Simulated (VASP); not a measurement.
# SiO2 (P6_322) in VASP: electric field gradients with HSE06

Aim: the electric field gradients of SiO2 with HSE06.

Program: VASP 6.6.1. These are calculated values, not measurements. Logs are shortened: lines on timing, memory, paths and dates and some standing lists are left out, and cuts for length are marked.

## (1) The cell of the first run

Symmetry: P6_322, No. 182, hexagonal system. The conventional cell has a = 5.069 Å, b = 5.069 Å, c = 8.558 Å, α = 90.00°, β = 90.00°, γ = 120.00°. Within 2.1 Å of Si (site symmetry 3) lie 4 O at 1.60 to 1.61 Å. Within 2.1 Å of O (site symmetry 2) lie 2 Si at 1.61 Å. Within 2.1 Å of O (site symmetry 32) lie 2 Si at 1.60 Å.

## (2) Electric field gradients, HSE06

Input file POSCAR:

```
SiO2
1.0
    5.0690738885      0.0000000000      0.0000000000
   -2.5345369442      4.3899467611      0.0000000000
    0.0000000000      0.0000000000      8.5584885400
Si O
4 8
Direct
    0.6666666667      0.3333333333      0.9371258000
    0.6666666667      0.3333333333      0.5628742000
    0.3333333333      0.6666666667      0.0628742000
    0.3333333333      0.6666666667      0.4371258000
    0.0000000000      0.4212587450      0.0000000000
    0.4212587450      0.4212587450      0.5000000000
    0.5787412550      0.0000000000      0.5000000000
    0.5787412550      0.5787412550      0.0000000000
    0.0000000000      0.5787412550      0.5000000000
    0.6666666667      0.3333333333      0.7500000000
    0.3333333333      0.6666666667      0.2500000000
    0.4212587450      0.0000000000      0.0000000000
```

Input file INCAR.step1:

```
  PREC = Accurate
  ENCUT = 520
  ISMEAR = -1
  SIGMA = 0.02
  LREAL = F
  LASPH = T
  NELM = 80
  ALGO = Normal
  ISIF = 2
  LWAVE = T
  LCHARG = F
  GGA = PE
  EDIFF = 1E-5
  NBANDS = 44
  KPAR = 4
```

Input file INCAR.step2:

```
  PREC = Accurate
  ENCUT = 520
  EDIFF = 1E-8
  ISMEAR = -1
  SIGMA = 0.02
  LREAL = F
  LASPH = T
  NELM = 80
  ALGO = Normal
  ISIF = 2
  LWAVE = F
  LCHARG = F
  GGA = PE
  LHFCALC = T
  HFSCREEN = 0.2079
  PRECFOCK = Fast
  LEFG = T
  ISTART = 1
  NBANDS = 44
  KPAR = 4
```

Input file KPOINTS:

```
regular mesh
0
Gamma
  4 4 2
```

Potentials or basis: VASP PAW PBE potentials, release 64 (Si, O).

Launch:

```bash
> cat potpaw_PBE.64/Si/POTCAR potpaw_PBE.64/O/POTCAR > POTCAR
> cp INCAR.step1 INCAR
> mpirun -np 4 vasp_std > vasp.out
> cp INCAR.step2 INCAR
> mpirun -np 4 vasp_std > vasp.out
```

OUTCAR:

```text
PREC = Accurate
   ENCUT = 520
   EDIFF = 1E-8
   ISMEAR = -1
   LREAL = F
   LASPH = T
   NELM = 80
   ISIF = 2
   GGA = PE
   LHFCALC = T
   HFSCREEN = 0.2079
   PRECFOCK = Fast
   ISTART = 1

 ion  position               nearest neighbor table
   1  0.667  0.333  0.937-  10 1.60   5 1.61  12 1.61   8 1.61   3 3.12   3 3.12   3 3.12
   2  0.667  0.333  0.563-  10 1.60   7 1.61   9 1.61   6 1.61   4 3.12   4 3.12   4 3.12
   3  0.333  0.667  0.063-  11 1.60  12 1.61   5 1.61   8 1.61   1 3.12   1 3.12   1 3.12
   4  0.333  0.667  0.437-  11 1.60   9 1.61   7 1.61   6 1.61   2 3.12   2 3.12   2 3.12
   5  0.000  0.421  0.000-   1 1.61   3 1.61
   6  0.421  0.421  0.500-   4 1.61   2 1.61
   7  0.579  0.000  0.500-   2 1.61   4 1.61
   8  0.579  0.579  0.000-   1 1.61   3 1.61
   9  0.000  0.579  0.500-   4 1.61   2 1.61
  10  0.667  0.333  0.750-   1 1.60   2 1.60
  11  0.333  0.667  0.250-   3 1.60   4 1.60
  12  0.421  0.000  0.000-   3 1.61   1 1.61

  LATTYP: Found a hexagonal cell.
 ALAT       =     5.0690738885
 C/A-ratio  =     1.6883732075

  Lattice vectors:

 A1 = (   5.0690738885,   0.0000000000,   0.0000000000)
 A2 = (  -2.5345369442,   4.3899467611,   0.0000000000)
 A3 = (   0.0000000000,   0.0000000000,   8.5584885400)

Analysis of symmetry for initial positions (statically):
=====================================================================
 Subroutine PRICEL returns:
 Original cell was already a primitive cell.

 Routine SETGRP: Setting up the symmetry group for a
 hexagonal supercell.

 Subroutine GETGRP returns: Found 12 space group operations
 (whereof  6 operations were pure point group operations)
 out of a pool of 24 trial point group operations.

The static configuration has the point symmetry D_3 .
 The point group associated with its full space group is D_6 .

Analysis of symmetry for dynamics (positions and initial velocities):
=====================================================================
 Subroutine PRICEL returns:
 Original cell was already a primitive cell.

 Routine SETGRP: Setting up the symmetry group for a
 hexagonal supercell.

 Subroutine GETGRP returns: Found 12 space group operations
 (whereof  6 operations were pure point group operations)
 out of a pool of 24 trial point group operations.

The dynamic configuration has the point symmetry D_3 .
 The point group associated with its full space group is D_6 .

 Subroutine INISYM returns: Found 12 space group operations
 (whereof  6 operations are pure point group operations),
 and found     1 'primitive' translations

----------------------------------------------------------------------------------------

                                     Primitive cell

  volume of cell :     190.4517

  direct lattice vectors                    reciprocal lattice vectors
     5.069073889  0.000000000  0.000000000     0.197274694  0.113896598  0.000000000
    -2.534536944  4.389946761  0.000000000     0.000000000  0.227793195  0.000000000
     0.000000000  0.000000000  8.558488540     0.000000000  0.000000000  0.116843061

  length of vectors
     5.069073889  5.069073888  8.558488540     0.227793195  0.227793195  0.116843061

  position of ions in fractional coordinates (direct lattice)
     0.666666667  0.333333333  0.937125800
     0.666666667  0.333333333  0.562874200
     0.333333333  0.666666667  0.062874200
     0.333333333  0.666666667  0.437125800
     0.000000000  0.421258745  0.000000000
     0.421258745  0.421258745  0.500000000
     0.578741255  0.000000000  0.500000000
     0.578741255  0.578741255  0.000000000
     0.000000000  0.578741255  0.500000000
     0.666666667  0.333333333  0.750000000
     0.333333333  0.666666667  0.250000000
     0.421258745  0.000000000  0.000000000

  ion indices of the primitive-cell ions
   primitive index   ion index
                 1           1
                 2           2
                 3           3
                 4           4
                 5           5
                 6           6
                 7           7
                 8           8
                 9           9
                10          10
                11          11
                12          12

----------------------------------------------------------------------------------------
[... 59 lines left out ...]
   ISIF   =      2    stress and relaxation
   ISYM   =      3    0-nonsym 1-usesym 2-fastsym
   POTIM  = 0.5000    time-step for ionic-motion
   TEBEG  =    0.0;   TEEND  =   0.0 temperature during run
   PSTRESS=    0.0 pullay stress
   NELECT =      64.0000    total number of electrons
   NUPDOWN=      -1.0000    fix difference up-down
   EMIN   =  10.00;   EMAX   =-10.00  energy-range for DOS
   EFERMI =   0.00;   METHOD = LEGACY
   ISMEAR =    -1;   SIGMA  =   0.02  broadening in eV -4-tet -1-fermi 0-gaus
   EFERMI_NEDOS =   21; number of points for ismear=-14 and -15
   IALGO  =     38    algorithm
   IMIX   =      1    mixing-type and parameters
     AMIX     =   0.40;   BMIX     =  1.00
     AMIX_MAG =   1.60;   BMIX_MAG =  1.00
  volume/ion in A,a.u.               =      15.87       107.10
  Fermi-wavevector in a.u.,A,eV,Ry     =   1.138168  2.150826 17.625357  1.295427
  Thomas-Fermi vector in A             =   2.274873
   LORBIT       =      0    0 simple, 1 ext, 2 COOP (PROOUT), +10 PAW based schemes
   GGA     = PE    functional components
   LHFCALC =     T    Hartree Fock is set to
   PRECFOCK=fast      Normal, Fast or Accurate (Low or Medium for compatibility)
   ENCUT4O =  -1.0   cutoff for four orbital integrals eV
   NKREDX  =     1    reduce k-point grid by
   NKREDY  =     1    reduce k-point grid by
   NKREDZ  =     1    reduce k-point grid by
   AEXX    =    0.2500 exact exchange contribution
   HFSCREEN=    0.2079 screening length (either q_TF or 0.3 A-1)
   HFSCREENC=   0.2079 screening length for correlation (either q_TF or 0.3 A-1)
   ENCUTFOCK=  -1.0 apply spherical cutoff to Coloumb kernel
   IVDW    =     0    specifies the selected vdW correction
   LEPSILON=     F    determine dielectric tensor
   LRPA    =     F    only Hartree local field effects (RPA)
 non-spin polarized calculation
  energy-cutoff  :      520.00
  volume of cell :      190.45
 maximum number of plane-waves:      5179
 NGX is ok and might be reduce to    40

 number of electron      63.9999969 magnetization

 Free energy of the ion-electron system (eV)
  ---------------------------------------------------
  ext. energy  EPLUGINS =         0.00000000
  ---------------------------------------------------
  free energy    TOTEN  =      -116.71126691 eV

  energy without entropy =     -116.71126691  energy(sigma->0) =     -116.71126691

 E-fermi :  -1.3912     XC(G=0):  -6.4944

 val. band max:       -1.8678400157   @ k =   0.5000  -0.0000   0.0000
 cond. band min:       5.4770145082   @ k =   0.0000   0.0000   0.0000
 fundamental gap:      7.3448545239
 Fermi energy:        -1.3912304167

 k-point     1 :       0.0000    0.0000    0.0000
  band No.  band energies     occupation
      1     -22.8695      2.00000
      2     -22.4398      2.00000
      3     -21.3952      2.00000
      4     -20.7154      2.00000
      5     -20.6989      2.00000
      6     -20.6989      2.00000
[... 365 lines left out ...]
     43      11.2000      0.00000
     44      11.2000      0.00000

------------------------ aborting loop because EDIFF is reached ----------------------------------------

  FORCE on cell =-STRESS in cart. coord.  units (eV):
  Direction    XX          YY          ZZ          XY          YZ          ZX
  --------------------------------------------------------------------------------------
  -------------------------------------------------------------------------------------
  Total       -0.1825033     -0.1825033     -0.1724381     -0.0000000      0.0000000      0.0000000
  in kB       -1.5353109     -1.5353109     -1.4506372     -0.0000000      0.0000000      0.0000000
  external PRESSURE =      -1.5070863 kB  Pullay stress =       0.0000000 kB

 VOLUME and BASIS-vectors are now :
 -----------------------------------------------------------------------------
  energy-cutoff  :      520.00
  volume of cell :      190.45
      direct lattice vectors                 reciprocal lattice vectors
     5.069073889  0.000000000  0.000000000     0.197274694  0.113896598  0.000000000
    -2.534536944  4.389946761  0.000000000     0.000000000  0.227793195  0.000000000
     0.000000000  0.000000000  8.558488540     0.000000000  0.000000000  0.116843061

 POSITION                                       TOTAL-FORCE (eV/Angst)
 -----------------------------------------------------------------------------------
      2.53454      1.46332      8.02038         0.000000      0.000000      0.002375
      2.53454      1.46332      4.81735         0.000000      0.000000     -0.002375
     -0.00000      2.92663      0.53811         0.000000      0.000000     -0.002375
     -0.00000      2.92663      3.74114         0.000000      0.000000      0.002375
     -1.06770      1.84930      0.00000        -0.016028      0.027760     -0.000000
      1.06770      1.84930      4.27924         0.016028      0.027760     -0.000000
      2.93368      0.00000      4.27924        -0.032055      0.000000     -0.000000
      1.46684      2.54064      0.00000        -0.016028     -0.027760     -0.000000
     -1.46684      2.54064      4.27924         0.016028     -0.027760     -0.000000
      2.53454      1.46332      6.41887         0.000000      0.000000     -0.000000
     -0.00000      2.92663      2.13962         0.000000      0.000000     -0.000000
      2.13539      0.00000      0.00000         0.032055      0.000000     -0.000000
 -----------------------------------------------------------------------------------
    total drift:                                0.000000     -0.000002      0.000001

  FREE ENERGIE OF THE ION-ELECTRON SYSTEM (eV)
  ---------------------------------------------------
  free  energy   TOTEN  =      -116.7112669147 eV

  energy  without entropy=     -116.7112669147  energy(sigma->0) =     -116.71126691

 Electric field gradients (V/A^2)
---------------------------------------------------------------------
 ion       V_xx      V_yy      V_zz      V_xy      V_xz      V_yz
---------------------------------------------------------------------
   1       0.288     0.288    -0.575    -0.000    -0.000    -0.000
   2       0.288     0.288    -0.575    -0.000     0.000    -0.000
   3       0.288     0.288    -0.575    -0.000    -0.000     0.000
   4       0.288     0.288    -0.575    -0.000     0.000     0.000
   5      47.052   -11.665   -35.387    50.852    41.533    23.979
   6      47.052   -11.666   -35.386   -50.851    41.533   -23.979
   7     -41.025    76.412   -35.387     0.001     0.000    47.958
   8      47.052   -11.666   -35.386   -50.851   -41.533    23.979
   9      47.052   -11.665   -35.387    50.852   -41.533   -23.979
  10     -49.769   -49.770    99.539    -0.001    -0.000    -0.000
  11     -49.769   -49.770    99.539    -0.001     0.000     0.000
  12     -41.025    76.412   -35.387     0.001    -0.000   -47.958
---------------------------------------------------------------------

 Electric field gradients after diagonalization (V/A^2)
 (convention: |V_zz| > |V_xx| > |V_yy|)
----------------------------------------------------------------------
 ion       V_xx      V_yy      V_zz     asymmetry (V_yy - V_xx)/ V_zz
----------------------------------------------------------------------
   1       0.288     0.287    -0.575       0.000
   2       0.288     0.287    -0.575       0.000
   3       0.288     0.287    -0.575       0.000
   4       0.288     0.287    -0.575       0.000
   5     -53.141   -41.025    94.165       0.129
   6     -53.140   -41.024    94.164       0.129
   7     -53.141   -41.025    94.165       0.129
   8     -53.140   -41.024    94.164       0.129
   9     -53.141   -41.025    94.165       0.129
  10     -49.770   -49.768    99.539       0.000
  11     -49.770   -49.768    99.539       0.000
  12     -53.141   -41.025    94.165       0.129
----------------------------------------------------------------------

           NMR quadrupolar parameters

 Cq : quadrupolar parameter    Cq=e*Q*V_zz/h
 eta: asymmetry parameters     (V_yy - V_xx)/ V_zz
 Q  : nuclear electric quadrupole moment in mb (millibarn)
----------------------------------------------------------------------
 ion       Cq(MHz)       eta       Q (mb)
----------------------------------------------------------------------
   1      -0.001       0.000       1.000
   2      -0.001       0.000       1.000
   3      -0.001       0.000       1.000
   4      -0.001       0.000       1.000
   5       0.228       0.129       1.000
   6       0.228       0.129       1.000
   7       0.228       0.129       1.000
   8       0.228       0.129       1.000
   9       0.228       0.129       1.000
  10       0.241       0.000       1.000
  11       0.241       0.000       1.000
  12       0.228       0.129       1.000
----------------------------------------------------------------------
```

Wall time 20 min (4 MPI ranks of AMD EPYC 7R43 (Zen 3), shared host); peak memory 0.43 GiB.

What came out:

| Item | Value |
| --- | --- |
| Free energy | -116.7113 eV |
| Pressure | -0.2 GPa |
| Largest force | 0.032 eV/Å |
| Band gap on the k mesh | 7.34 eV (least direct gap 7.36 eV) |
| Largest electric field gradient by atom | Si -0.6; O +94.2, +99.5 (each value once) V/Å² |

Forces on the atoms (eV/Å):
```
Si   0.000  0.000  0.002
Si   0.000  0.000 -0.002
Si   0.000  0.000 -0.002
Si   0.000  0.000  0.002
O   -0.016  0.028  0.000
O    0.016  0.028  0.000
O   -0.032  0.000  0.000
O   -0.016 -0.028  0.000
O    0.016 -0.028  0.000
O    0.000  0.000  0.000
O    0.000  0.000  0.000
O    0.032  0.000  0.000
```

Levels at points of the mesh, in eV from the valence-band top:
```
           k point  band 29  band 30  band 31  band 32  band 33  band 34  band 35  band 36
(0.00, 0.00, 0.00)    -0.70    -0.65    -0.02    -0.02     7.34     9.82    10.00    10.83
(0.50, 0.00, 0.00)    -0.96    -0.77    -0.63     0.00     9.74    10.00    10.56    11.27
(0.00, 0.00, 0.50)    -0.64    -0.64    -0.18    -0.18     8.15     8.15    11.26    11.26
(0.50, 0.00, 0.50)    -0.75    -0.75    -0.35    -0.35    10.17    10.17    10.30    10.30
```

Electric field gradients, principal values (V/Å²):
```
atom    least   middle  greatest (by size)
1 Si    0.287    0.288              -0.575
2 Si    0.287    0.288              -0.575
3 Si    0.287    0.288              -0.575
4 Si    0.287    0.288              -0.575
 5 O  -41.025  -53.141              94.165
 6 O  -41.024  -53.140              94.164
 7 O  -41.025  -53.141              94.165
 8 O  -41.024  -53.140              94.164
 9 O  -41.025  -53.141              94.165
10 O  -49.768  -49.770              99.539
11 O  -49.768  -49.770              99.539
12 O  -41.025  -53.141              94.165
```

Caveat: without QUAD_EFG the Cq values of the log hold for a quadrupole moment of 1 mb, not for the nuclei; the PAW data sets were made with another functional, which shifts forces and pressure a little.
